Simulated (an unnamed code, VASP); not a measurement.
This is a calculation of GaCuSe2 for VASP 6.6.1.

Contents of INCAR:

```
SYSTEM = GaCuSe2
PREC     = Accurate       ! precision mode
ENCUT    = 520            ! plane-wave cutoff, eV
EDIFF    = 1E-6           ! SCF threshold, eV
ISMEAR   = -1             ! smearing method
SIGMA    = 0.05           ! smearing width, eV
LREAL    = .False.        ! projectors in reciprocal space
LASPH    = .True.         ! aspherical terms in the spheres
NELM     = 80             ! most SCF steps
ALGO     = Normal         ! electronic algorithm
ISIF     = 2              ! what is computed and relaxed
LWAVE    = .False.        ! write WAVECAR
LCHARG   = .False.        ! write CHGCAR
GGA      = PE             ! functional
NBANDS   = 46             ! bands
```

The input KPOINTS:

```
regular mesh
0
Gamma
  7 7 7
  0 0 0
```

The input POSCAR:

```
GaCuSe2
1.0
   -2.8095500000      2.8095500000      5.5130000000
    2.8095500000     -2.8095500000      5.5130000000
    2.8095500000      2.8095500000     -5.5130000000
Se Ga Cu
4 2 2
Direct
    0.1256200000      0.6250000000      0.0006200000
    0.8750000000      0.8743800000      0.4993800000
    0.6243800000      0.1250000000      0.9993800000
    0.3750000000      0.3756200000      0.5006200000
    0.2500000000      0.7500000000      0.5000000000
    0.5000000000      0.5000000000      0.0000000000
    0.7500000000      0.2500000000      0.5000000000
    0.0000000000      0.0000000000      0.0000000000
```

Potentials or basis: VASP PAW PBE potentials, release 64 (Se, Ga_d, Cu).

The run is started by

```console
$ cat potpaw_PBE.64/Se/POTCAR potpaw_PBE.64/Ga_d/POTCAR potpaw_PBE.64/Cu/POTCAR > POTCAR
$ mpirun -np 1 vasp_std > vasp.out
```

Translate it to the unnamed code. Potentials there: unnamed-code PAW.

As run (the cutoff follows the program's own potentials):

Contents of input.yaml:

```yaml
crystal:
  lattice:
    - [-2.80955, 2.80955, 5.513]
    - [2.80955, -2.80955, 5.513]
    - [2.80955, 2.80955, -5.513]
  atoms:
    - { symbol: Se, position: [0.12562, 0.625, 0.00062] }
    - { symbol: Se, position: [0.875, 0.87438, 0.49938] }
    - { symbol: Se, position: [0.62438, 0.125, 0.99938] }
    - { symbol: Se, position: [0.375, 0.37562, 0.50062] }
    - { symbol: Ga, position: [0.25, 0.75, 0.5] }
    - { symbol: Ga, position: [0.5, 0.5, 0.0] }
    - { symbol: Cu, position: [0.75, 0.25, 0.5] }
    - { symbol: Cu, position: [0.0, 0.0, 0.0] }
hamiltonian:
  xc: pbe
  pseudopotentials: { kind: paw }
kpoints:
  mp_grid: { grid: [7, 7, 7] }
scf:
  occupations: { method: fermi_dirac, width: 0.05 }
output:
  forces: true
  stress: true
  eigenvalues: true
```

Potentials or basis: unnamed-code PAW.

The run is started by

```console
$ dft run input.yaml --threads 4 --pin off --max-ram 11264MiB --backend cpu --events-out ev --progress --plain --runs-dir out
```

Both were run:

|  | VASP | unnamed code | unnamed code less VASP |
| --- | --- | --- | --- |
| gap on the k mesh at the Fermi level (eV) | 0.25 | 0.24 | -0.019 |
| least direct gap on the mesh (eV) | 0.25 | 0.24 | -0.019 |
| pressure (GPa) | 3.0 | 2.8 | -0.19 |
| traceless stress, the component that is largest in VASP (GPa) | 0.11 | 0.12 | +0.012 |
| rms of the force components (eV/Å) | 0.155 | 0.160 | +0.0048 |

Atom by atom the forces differ by 0.005 eV/Å (rms over components). VASP's potentials hold 72 valence electrons a cell and the unnamed code's 128, so a difference there can come from the potentials and not from the codes.

Noted on the unnamed code's run: odd divisions of the mesh miss points on the zone boundary, where band edges often lie, so the gap on the mesh can be too wide.

Time and hardware:

|  | VASP | unnamed code |
| --- | --- | --- |
| wall time | not given | 9.8 s |
| run on | 1 core | 4 threads |
| processor | Intel Xeon Platinum 8259CL (Skylake/Cascade Lake) | AMD EPYC 7R43 (Zen 3) |
| launch command | `mpirun -np 1 vasp_std > vasp.out` | `dft run input.yaml --threads 4 --pin off --max-ram 11264MiB --backend cpu --events-out ev --progress --plain --runs-dir out` |

Each run was timed once on a host shared with other jobs, which can slow it. A run may also have computed things that aren't shown. The unnamed code was a development build.
